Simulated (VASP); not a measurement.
Runs of VASP 6.6.1 on ZnO. The structure is that of space group P-6m2 (No. 187), or close to it. The cells are those of the table. 

```csv
cell,gap on the mesh (eV)
"a = 3.319, b = 3.319, c = 28.000 Å, angles 90.0, 90.0, 120.0°, 2 atoms",1.64
"a = 3.361, b = 3.361, c = 28.000 Å, angles 90.0, 90.0, 120.0°, 2 atoms",1.62
"a = 3.403, b = 3.403, c = 28.000 Å, angles 90.0, 90.0, 120.0°, 2 atoms",(b)
"a = 3.234, b = 3.234, c = 28.000 Å, angles 90.0, 90.0, 120.0°, 2 atoms",(a)
"a = 3.192, b = 3.192, c = 28.000 Å, angles 90.0, 90.0, 120.0°, 2 atoms",1.65
```

Alike in all rows: task single point; level PBE+D3(BJ); potentials or basis VASP PAW PBE potentials, release 64 (Zn, O); no spin polarisation; k mesh 9 × 9 × 1; cutoff (eV) 520; smearing gaussian 0.02 eV.

Question: Fill in the values left out.

Answer: (a) 1.66; (b) 1.59.

Time and hardware: 5 timed runs behind this (PBE+D3(BJ) single point; inputs of 2 atoms) took 61 s to 2.3 min of wall time each (median 1.7 min), on one MPI rank of various AMD EPYC and Intel Xeon processors. The hosts were shared with other jobs.
